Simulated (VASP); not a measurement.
# NaGa15As15 (a cell with a defect) in VASP: notebook

NaGa15As15 (a cell with a defect) is run at these levels: LDA; tasks: single point.

Everything below comes from runs of VASP 6.6.1. Logs are shortened: lines on timing, memory, paths and dates and some standing lists are left out, and cuts for length are marked.

## (1) The cell of the first run

The cell holds a defect, 31 atoms: a = 9.812 Å, b = 9.812 Å, c = 9.812 Å, α = 109.47°, β = 109.47°, γ = 109.47°.

## (2) Single point, LDA, collinear spin

File INCAR:

```
PREC     = Accurate       # precision mode
ENCUT    = 400            # plane-wave cutoff, eV
EDIFF    = 1E-6           # SCF threshold, eV
ISMEAR   = -1             # smearing method
SIGMA    = 0.01           # smearing width, eV
LREAL    = Auto         
LASPH    = True           # aspherical terms in the spheres
NELM     = 200            # most SCF steps
ALGO     = Normal         # electronic algorithm
ISIF     = 2              # what is computed and relaxed
LWAVE    = False          # write WAVECAR
LCHARG   = False          # write CHGCAR
ISPIN    = 2              # spin polarisation
MAGMOM   = 0.01 0 0 0 0.01 0.01 0.01 0 0.01 0.01 0 0 0 0 0.01 0.01 0.02 0.01 0.01 0.06 0.15 0.02 0.02 0.02 0.05 0.05 0.02 0.01 0.02 0.02 0.01 # initial moments
LORBIT   = 11             # projections on sites
NUPDOWN  = 1.0            # fixed moment
NBANDS   = 164            # bands
GGA_COMPAT= False
```

File KPOINTS:

```
Automatic mesh
0
Gamma
  1 1 1
  0.25 0.25 0.25
```

File POSCAR:

```
NaGa15As15
1.0
   -5.6649742041      5.6649742041     -5.6649742041
    5.6649742041      5.6649742041      5.6649742041
    5.6649742041     -5.6649742041     -5.6649742041
Ga Na As
15 1 15
Direct
    0.0081564318      0.0021977968      0.0018503029
   -0.0054110960      0.2493383897      0.7333260449
   -0.0011527660      0.4889226135      0.5042882369
    0.0125393399      0.7521612147      0.2611569019
    0.2517536846     -0.0041807350      0.7401900019
    0.2554495791      0.4966362149      0.2495949187
    0.2520703496      0.7491980262      0.0000191816
    0.4951109053     -0.0014167383      0.5017977793
    0.5027190898      0.2492683926      0.2508506848
    0.5060373033      0.5041415277     -0.0056626084
    0.5103988795      0.7468559123      0.7595157261
    0.7611253742      0.0114694208      0.2664362870
    0.7544313929      0.2494213928      0.0021260449
    0.7458649206      0.5003509550      0.7529063116
    0.7523224752      0.7497248312      0.5001226958
    0.1466223663      0.2503064352      0.4937200105
    0.0040148092      0.0021214129      0.7454953107
    0.0048572250      0.4941224236      0.2541692067
    0.0019178406      0.7481995874      0.0020055123
    0.2519888356      0.0135331901      0.4968351358
    0.2563079689      0.2489163961      0.2515163776
    0.2514411563      0.4965056247     -0.0071955898
    0.2550659697      0.7460365842      0.7497125132
    0.5047082163     -0.0000161652      0.2533428541
    0.5019024808      0.2496592973     -0.0032883079
    0.4876000908      0.4849229795      0.7329221250
    0.5031860013      0.7504555523      0.5036378277
    0.7604778957      0.0050526174      0.0100033206
    0.7509265196      0.2493807492      0.7484545877
    0.7534832643      0.4986692016      0.5027794657
    0.7585584175      0.7532014830      0.2533729022
```

Potentials or basis: VASP PAW LDA potentials, release 64 (Ga_d, Na_pv, As).

On the command line:

```bash
$ cat potpaw_LDA.64/Ga_d/POTCAR potpaw_LDA.64/Na_pv/POTCAR potpaw_LDA.64/As/POTCAR > POTCAR
$ mpirun -np 1 vasp_std > vasp.out
```

OUTCAR:

```text
PREC = Accurate
   ENCUT = 400
   EDIFF = 1E-6
   ISMEAR = -1
   LREAL = Auto
   LASPH = True
   NELM = 200
   ISIF = 2
   ISPIN = 2
   LORBIT = 11
   NUPDOWN = 1.0

 ion  position               nearest neighbor table
   1  0.008  0.002  0.002-  21 2.44  28 2.47  19 2.47  17 2.50
   2  0.995  0.249  0.733-  29 2.44  17 2.50  22 2.50
   3  0.999  0.489  0.504-  30 2.44  23 2.48  18 2.49
   4  0.013  0.752  0.261-  20 2.42  31 2.47  18 2.48  19 2.50
   5  0.252  0.996  0.740-  20 2.45  17 2.47  25 2.49  23 2.49
   6  0.255  0.497  0.250-  21 2.44  18 2.47  27 2.47  22 2.51
   7  0.252  0.749  0.000-  22 2.45  23 2.46  19 2.46  24 2.48
   8  0.495  0.999  0.502-  20 2.42  29 2.46  27 2.47  24 2.48
   9  0.503  0.249  0.251-  21 2.42  30 2.46  24 2.46  25 2.49
  10  0.506  0.504  0.994-  26 2.45  22 2.47  31 2.49  25 2.49
  11  0.510  0.747  0.760-  26 2.42  23 2.47  28 2.48  27 2.50
  12  0.761  0.011  0.266-  24 2.44  31 2.49  28 2.49
  13  0.754  0.249  0.002-  28 2.44  18 2.44  25 2.46  29 2.48
  14  0.746  0.500  0.753-  26 2.42  19 2.46  29 2.47  30 2.47
  15  0.752  0.750  0.500-  17 2.45  31 2.45  27 2.46  30 2.48
  16  0.147  0.250  0.494-  26 2.83  20 2.85
  17  0.004  0.002  0.745-  15 2.45   5 2.47   2 2.50   1 2.50
  18  0.005  0.494  0.254-  13 2.44   6 2.47   4 2.48   3 2.49
  19  0.002  0.748  0.002-   7 2.46  14 2.46   1 2.47   4 2.50
  20  0.252  0.014  0.497-   4 2.42   8 2.42   5 2.45  16 2.85
  21  0.256  0.249  0.252-   9 2.42   1 2.44   6 2.44
  22  0.251  0.497  0.993-   7 2.45  10 2.47   2 2.50   6 2.51
  23  0.255  0.746  0.750-   7 2.46  11 2.47   3 2.48   5 2.49
  24  0.505  1.000  0.253-  12 2.44   9 2.46   7 2.48   8 2.48
  25  0.502  0.250  0.997-  13 2.46   5 2.49  10 2.49   9 2.49
  26  0.488  0.485  0.733-  11 2.42  14 2.42  10 2.45  16 2.83
  27  0.503  0.750  0.504-  15 2.46   8 2.47   6 2.47  11 2.50
  28  0.760  0.005  0.010-  13 2.44   1 2.47  11 2.48  12 2.49
  29  0.751  0.249  0.748-   2 2.44   8 2.46  14 2.47  13 2.48
  30  0.753  0.499  0.503-   3 2.44   9 2.46  14 2.47  15 2.48
  31  0.759  0.753  0.253-  15 2.45   4 2.47  12 2.49  10 2.49

  LATTYP: Found a body centered cubic cell.
 ALAT       =    11.3299484082

  Lattice vectors:

 A1 = (  -5.6649742041,   5.6649742041,  -5.6649742041)
 A2 = (   5.6649742041,   5.6649742041,   5.6649742041)
 A3 = (   5.6649742041,  -5.6649742041,  -5.6649742041)

Analysis of symmetry for initial positions (statically):
=====================================================================
 Subroutine PRICEL returns:
 Original cell was already a primitive cell.

 Routine SETGRP: Setting up the symmetry group for a
 body centered cubic supercell.

 Subroutine GETGRP returns: Found  1 space group operations
 (whereof  1 operations were pure point group operations)
 out of a pool of 48 trial point group operations.

The static configuration has the point symmetry C_1 .

Analysis of symmetry for dynamics (positions and initial velocities):
=====================================================================
 Subroutine PRICEL returns:
[... 209 lines left out ...]
 fundamental gap:      0.0779143909
 Fermi energy:         3.3725033505

 spin component 1

 k-point     1 :       0.2500    0.2500    0.2500
  band No.  band energies     occupation
      1     -20.2114      1.00000
      2     -20.2049      1.00000
      3     -20.1733      1.00000
      4     -11.6639      1.00000
      5     -11.6573      1.00000
      6     -11.6533      1.00000
[... 142 lines left out ...]
    149       5.5437      0.00000
    150       5.5669      0.00000
 Fermi energy:         3.1220294919

 spin component 2

 k-point     1 :       0.2500    0.2500    0.2500
  band No.  band energies     occupation
      1     -20.2058      1.00000
      2     -20.2032      1.00000
      3     -20.1707      1.00000
      4     -11.6624      1.00000
      5     -11.6557      1.00000
      6     -11.6517      1.00000
[... 142 lines left out ...]
    149       5.5583      0.00000
    150       5.5874      0.00000
 [bands above 150 left out]

------------------------ aborting loop because EDIFF is reached ----------------------------------------

  FORCE on cell =-STRESS in cart. coord.  units (eV):
  Direction    XX          YY          ZZ          XY          YZ          ZX
  --------------------------------------------------------------------------------------
  -------------------------------------------------------------------------------------
  Total      -11.6027699    -11.8736535    -14.6448661     -0.1642086     -3.1332138      2.8357644
  in kB      -25.5633910    -26.1602055    -32.2657813     -0.3617867     -6.9031421      6.2477973
  external PRESSURE =     -27.9964593 kB  Pullay stress =       0.0000000 kB

 VOLUME and BASIS-vectors are now :
 -----------------------------------------------------------------------------
  energy-cutoff  :      400.00
  volume of cell :      727.20
      direct lattice vectors                 reciprocal lattice vectors
    -5.664974204  5.664974204 -5.664974204     0.000000000  0.088261655 -0.088261655
     5.664974204  5.664974204  5.664974204     0.088261655  0.088261655  0.000000000
     5.664974204 -5.664974204 -5.664974204     0.088261655  0.000000000 -0.088261655

 POSITION                                       TOTAL-FORCE (eV/Angst)
 -----------------------------------------------------------------------------------
     -0.02327      0.04817     -0.04424         0.040695      0.008127     -0.011810
     -0.06755      2.89254     -8.37610         0.109130     -0.110436     -0.114941
     -0.03193      5.57140     -5.74549         0.115970      0.116212      0.110597
      5.66939      2.85256      2.71049         0.024601     -0.001450      0.031191
      8.40827      2.87431      0.02196         0.023556     -0.002131      0.020713
      2.78026      2.84660     -0.04763        -0.022512     -0.038451     -0.012524
[... 23 lines left out ...]
      1.40472      4.24518     -4.29175        -0.003966     -0.006968      0.009583
      1.40500      7.12873     -1.46570         0.000803     -0.001308     -0.031565
 -----------------------------------------------------------------------------------
    total drift:                               -0.029628      0.009550     -0.040552

  FREE ENERGIE OF THE ION-ELECTRON SYSTEM (eV)
  ---------------------------------------------------
  free  energy   TOTEN  =      -141.5590594316 eV

  energy  without entropy=     -141.5571045898  energy(sigma->0) =     -141.55808201

 total charge

# of ion       s       p       d       tot
------------------------------------------
    1        0.890   0.784   9.989  11.664
    2        0.935   0.679   9.967  11.581
    3        0.936   0.690   9.968  11.593
    4        0.893   0.787   9.989  11.669
    5        0.894   0.772   9.988  11.654
    6        0.891   0.782   9.989  11.661
[... 23 lines left out ...]
   30        1.214   1.592   0.029   2.835
   31        1.220   1.574   0.029   2.822
--------------------------------------------------
tot         31.901  41.121 150.203 223.225

 magnetization (x)

# of ion       s       p       d       tot
------------------------------------------
    1       -0.000   0.007   0.003   0.009
    2        0.002   0.002   0.000   0.004
    3        0.000   0.001   0.000   0.002
    4       -0.000   0.000   0.001   0.002
    5       -0.000   0.014   0.003   0.017
    6       -0.000   0.008   0.003   0.011
[... 23 lines left out ...]
   30        0.000   0.014   0.000   0.015
   31        0.000   0.014   0.000   0.014
--------------------------------------------------
tot          0.018   0.520   0.033   0.571
```

It took 13 min on 1 thread of Intel Xeon 8259CL, shared host; peak memory 0.53 GiB.

What came out:

```
Free energy                                           : -141.5591 eV
Pressure                                              : -2.8 GPa
Largest force                                         : 0.235 eV/Å
Net moment                                            : 1.00 μB per cell
Site moments                                          : Ga +0.01, +0.00, +0.02 (each value once); Na +0.00; As +0.02, +0.01, +0.06, +0.14, +0.05 (each value once) μB
Valence electrons inside the program's atomic spheres : Ga 11.66, 11.58, 11.59, 11.67, 11.65, 11.68 (each value once); Na 6.07; As 2.82, 2.83, 2.81 (each value once)
```

Forces in eV/Å, atoms in the order of the input:
```
Ga   0.041  0.008 -0.012
Ga   0.109 -0.110 -0.115
Ga   0.116  0.116  0.111
Ga   0.025 -0.001  0.031
Ga   0.024 -0.002  0.021
Ga  -0.023 -0.038 -0.013
Ga  -0.034 -0.004 -0.006
Ga   0.018  0.021  0.012
Ga   0.036 -0.036  0.013
Ga  -0.002 -0.037  0.014
Ga  -0.001 -0.022  0.043
Ga  -0.112 -0.119  0.112
Ga   0.007 -0.005 -0.016
Ga  -0.021 -0.021  0.013
Ga   0.008  0.025 -0.005
Na  -0.026  0.019 -0.012
As  -0.050 -0.015  0.009
As  -0.007  0.018  0.022
As   0.002  0.019 -0.015
As  -0.124 -0.130 -0.151
As  -0.098  0.110  0.094
As   0.026  0.040  0.012
As   0.010 -0.003 -0.029
As   0.014  0.001  0.010
As  -0.021  0.030 -0.003
As   0.120  0.132 -0.143
As  -0.017  0.004 -0.012
As  -0.022  0.018  0.018
As   0.007 -0.009  0.020
As  -0.004 -0.007  0.010
As   0.001 -0.001 -0.032
```

Stress tensor (GPa, compression positive):
```
-2.56 -0.04  0.62
-0.04 -2.62 -0.69
 0.62 -0.69 -3.23
```

Caveat: the k points lie up to 0.78 Å⁻¹ apart; the total moment is fixed, so each spin has its own Fermi level and the state may be an excited one.

## (3) Single point, LDA, collinear spin

File INCAR:

```
PREC = Accurate
ENCUT = 400
EDIFF = 1E-6
ISMEAR = -1
SIGMA = 0.01
LREAL = Auto
LASPH = T
NELM = 200
ALGO = Normal
ISIF = 2
LWAVE = F
LCHARG = T
ISPIN = 2
MAGMOM = 0.01 0 0 0.01 0.01 0.01 0.01 0.01 0.01 0.01 0.01 0 0.01 0.01 0.01 0.01 0.03 0.03 0.05 0.17 0.17 0.03 0.03 0.03 0.05 0.17 0.05 0.03 0.03 0.03 0.03
LORBIT = 11
NUPDOWN = 2.0
GGA = CA
LELF = T
LVHAR = T
NBANDS = 164
NELECT = 276.0
GGA_COMPAT = F
```

KPOINTS is that of step 2.

File POSCAR:

```
NaGa15As15
1.0
   -5.6649742041      5.6649742041     -5.6649742041
    5.6649742041      5.6649742041      5.6649742041
    5.6649742041     -5.6649742041     -5.6649742041
Ga Na As
15 1 15
Direct
    0.0082042058      0.0070801507      0.0030720345
   -0.0023637771      0.2533462334      0.7375820118
   -0.0044668485      0.4793613314      0.5019426328
    0.0079926834      0.7521689430      0.2571645581
    0.2527799106     -0.0030290245      0.7467777834
    0.2522305997      0.4963287244      0.2482986928
    0.2535031515      0.7510104845      0.0008007109
    0.5006676167      0.0016123259      0.5019827639
    0.4998144227      0.2524298846      0.2526309639
    0.5071595766      0.5060277148      0.0009530071
    0.5058903481      0.7500399957      0.7556783867
    0.7620559717      0.0177977297      0.2664102298
    0.7546628104      0.2522041964      0.0031714062
    0.7491780393      0.5017653835      0.7513547040
    0.7546666062      0.7526365471      0.5019865731
    0.1493910099      0.2488967952      0.5020480401
    0.0057389418      0.0053651382      0.7473403555
    0.0052872399      0.4969098955      0.2563861060
    0.0047707147      0.7539538288      0.0042204290
    0.2564914480      0.0079147595      0.5019675855
    0.2556741357      0.2516704910      0.2599314598
    0.2531879723      0.4994951827     -0.0043008831
    0.2508136916      0.7424742203      0.7475433313
    0.5054184596      0.0036312967      0.2533773916
    0.5024887640      0.2516934516     -0.0002794056
    0.4977848897      0.4937988932      0.7441124954
    0.5026555325      0.7490346198      0.5019931644
    0.7594581366      0.0057923256      0.0082628973
    0.7540258698      0.2522002621      0.7505947786
    0.7545972588      0.5004129033      0.5020111744
    0.7604361642      0.7600822297      0.2566674718
```

Potentials or basis: VASP PAW LDA potentials, release 64 (Ga_d, Na_pv, As).

On the command line:

```bash
$ cat potpaw_LDA.64/Ga_d/POTCAR potpaw_LDA.64/Na_pv/POTCAR potpaw_LDA.64/As/POTCAR > POTCAR
$ mpirun -np 1 vasp_std > vasp.out
```

Run time: 12 min. Hardware: 1 thread of Intel Xeon 8259CL, shared host; peak memory 0.54 GiB.

The run converged. Its results:

- Free energy: -144.6765 eV
- Largest force: 0.230 eV/Å
- Net moment: 2.00 μB per cell
- Site moments: Ga +0.02, +0.01, +0.00 (each value once); Na +0.00; As +0.03, +0.05, +0.17, +0.16 (each value once) μB
- Valence electrons inside the program's atomic spheres: Ga 11.65, 11.58, 11.57, 11.67, 11.66 (each value once); Na 6.07; As 2.81, 2.80, 2.79, 2.82 (each value once)

Forces on the atoms (eV/Å):
```
Ga   0.023 -0.007 -0.003
Ga   0.127 -0.126 -0.127
Ga   0.134  0.131  0.133
Ga   0.025  0.004  0.003
Ga   0.004  0.005  0.025
Ga   0.006 -0.020 -0.007
Ga  -0.020 -0.015  0.013
Ga   0.031 -0.011  0.029
Ga   0.026 -0.028  0.008
Ga  -0.003 -0.005  0.024
Ga  -0.005 -0.021  0.003
Ga  -0.125 -0.125  0.128
Ga   0.012 -0.015 -0.021
Ga   0.008 -0.028  0.026
Ga   0.014  0.021  0.013
Na  -0.028  0.030 -0.029
As  -0.028 -0.018 -0.001
As  -0.037  0.003  0.024
As   0.001  0.021 -0.020
As  -0.107 -0.098 -0.114
As  -0.113  0.112  0.101
As   0.010  0.030  0.001
As   0.021  0.006 -0.037
As   0.000  0.015 -0.017
As  -0.012  0.019 -0.009
As   0.100  0.109 -0.108
As  -0.016  0.005 -0.018
As  -0.004  0.023  0.014
As  -0.012  0.020  0.001
As  -0.015 -0.009 -0.018
As  -0.017 -0.026 -0.018
```

Caveat: the k points lie up to 0.78 Å⁻¹ apart; the cell carries a net charge on a neutralising background, which shifts energy and pressure; the cell is charged against a uniform background, so pressure and absolute levels hang on convention; the total moment is fixed, so each spin has its own Fermi level and the state may be an excited one.
